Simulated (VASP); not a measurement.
Sc:

```
Sc
1.0
    -1.91721    1.91721    1.71760
     1.91721   -1.91721    1.71760
     1.91721    1.91721   -1.71760
Sc
1
Direct
  0.00000 0.00000 0.00000
```

Base run:

| Item | Value |
| --- | --- |
| Program | VASP 6.6.1 |
| Functional | PBEsol |
| Potentials or basis | VASP PAW PBE potentials, release 64 (Sc_sv) |
| Cutoff | 520 eV |
| k mesh | 16 × 16 × 16 |
| Occupations | gaussian, width 0.1 eV |
| Spin | no spin polarisation |

Its results: band gap on the k mesh zero (an odd number of electrons rules out a gap without spin polarisation); pressure -2.9 GPa.

Question: The run is repeated on the same cell with these changes: functional from PBEsol to r2SCAN. What comes out?

Answer: Band gap on the k mesh zero (an odd number of electrons rules out a gap without spin polarisation); pressure -0.1 GPa.

Caveats: the PAW data sets were made with another functional, which shifts forces and pressure a little.

Wall time of the runs: PBEsol single point, 34 s; r2SCAN single point, 2.4 min. They ran on one MPI rank of Intel Xeon Platinum 8259CL (Skylake/Cascade Lake). Launch command: `mpirun -np 1 vasp_std > vasp.out`. This isn't a like-for-like benchmark. The hosts were shared, so the times are rough.
